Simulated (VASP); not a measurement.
**SiHC: single point with PBE**

SiHC:

```
CELL_PARAMETERS angstrom
3.12547 0.00000 0.00000
-0.00141 5.32047 0.00000
-0.06928 -0.04508 8.22056
ATOMIC_POSITIONS crystal
Si 0.95478 0.02090 0.03145
Si 0.45568 0.52208 0.10662
Si 0.46058 0.52678 0.40052
Si 0.96314 0.02454 0.55235
H 0.96626 0.04126 0.73574
H 0.95054 0.62050 0.88531
H 0.95844 0.23567 0.32442
H 0.45850 0.95313 0.35185
C 0.45544 0.17989 0.05542
C 0.95378 0.67179 0.01616
C 0.96144 0.33780 0.44409
C 0.46142 0.86566 0.47463
```

```yaml
Program: VASP 6.6.1
Task: single point
Functional: PBE
Potentials_or_basis: VASP PAW PBE potentials, release 64 (Si, H, C)
Cutoff: 600 eV
k_mesh: 6 × 4 × 2
Occupations: gaussian, width 0.1 eV
Spin: no spin polarisation
```

```json
{
 "Pressure": "0.2 GPa",
 "Largest force": "0.017 eV/Å",
 "Band gap on the k mesh": "1.36 eV (least direct gap 1.57 eV)"
}
```

Forces in eV/Å, atoms in the order of the input:
```
Si  -0.001  0.002  0.011
Si   0.002 -0.008 -0.008
Si  -0.001 -0.001 -0.001
Si   0.000  0.003  0.017
H    0.000 -0.004 -0.015
H    0.001 -0.004  0.014
H    0.000 -0.003 -0.007
H    0.001  0.001 -0.002
C    0.001 -0.002 -0.004
C   -0.001  0.012 -0.011
C   -0.001  0.010  0.000
C   -0.001 -0.006  0.006
```

Stress tensor (GPa, compression positive):
```
0.18 0.02 0.10
0.02 0.00 0.01
0.10 0.01 0.52
```

Levels at points of the mesh, in eV from the valence-band top:
| k point | band 16 | band 17 | band 18 | band 19 | band 20 | band 21 |
| --- | --- | --- | --- | --- | --- | --- |
| (0.00, 0.00, 0.00) | -1.13 | -0.95 | -0.92 | 2.67 | 3.02 | 3.51 |
| (0.50, 0.00, 0.00) | -3.24 | -1.80 | -0.03 | 1.90 | 3.58 | 3.94 |
| (0.00, 0.50, 0.00) | -1.88 | -1.64 | -0.75 | 3.40 | 3.86 | 4.02 |
| (0.50, 0.50, 0.00) | -2.59 | -2.02 | -0.21 | 1.36 | 2.85 | 3.58 |
| (0.00, 0.00, 0.50) | -1.13 | -1.02 | -0.95 | 2.73 | 3.10 | 3.80 |
| (0.50, 0.00, 0.50) | -3.13 | -1.85 | 0.00 | 1.70 | 3.42 | 3.47 |
| (0.00, 0.50, 0.50) | -1.71 | -1.64 | -0.56 | 3.12 | 3.65 | 4.35 |
| (0.50, 0.50, 0.50) | -2.59 | -2.01 | -0.35 | 1.36 | 3.14 | 3.57 |

It took 5.8 min on 1 thread of AMD EPYC 7R13, on a shared host, peak memory 0.32 GiB.

A k mesh can miss the band edges.
